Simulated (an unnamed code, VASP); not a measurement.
## One calculation of Sr2I, two programs

```
Sr I
1.0
     4.86450    0.00000    0.00000
    -2.43225    4.21278    0.00000
     0.00000    0.00000    6.92535
Sr I
2 1
Direct
  0.33333 0.66667 0.78932
  0.66667 0.33333 0.21068
  0.00000 0.00000 0.50000
```

Alike in both runs: task single point; functional PBE; k mesh 6 × 6 × 4; occupations gaussian, width 0.1 eV; no spin polarisation.

```csv
,VASP,unnamed code
version,VASP 6.6.1,unnamed code
potentials or method,"VASP PAW PBE potentials, release 64 (Sr_sv, I)","scalar-relativistic, plane waves, PAW"
plane-wave cutoff (eV),520,420
valence electrons in the cell,27,37
```

|  | VASP | unnamed code | unnamed code less VASP |
| --- | --- | --- | --- |
| gap on the k mesh at the Fermi level (eV) | none | none | - |
| pressure (GPa) | 0.1 | 0.1 | -0.02 |
| traceless stress, the component that is largest in VASP (GPa) | 1.89 | 1.89 | -0.003 |
| rms of the force components (eV/Å) | 0.046 | 0.046 | +0.0003 |

Atom by atom the forces differ by 0.000 eV/Å (rms over components). A gap of «none» marks a metal or a gap that the smearing closes. VASP's potentials hold 27 valence electrons a cell and the unnamed code's 37, so a difference there can come from the potentials and not from the codes.

Spin-orbit coupling is off throughout.

Cost of the runs:

- unnamed code: 4.7 s of wall time on 1 thread of an Arm Neoverse V2, started by `dft run input.yaml --threads 1 --pin off --max-ram 2048MiB --backend cpu --events-out ev --progress --plain --runs-dir out`.

Each time is that of a single run on a shared host, so it is rough. A time includes anything else that the run computed. The unnamed code was a development build. These times show the scale of the cost.
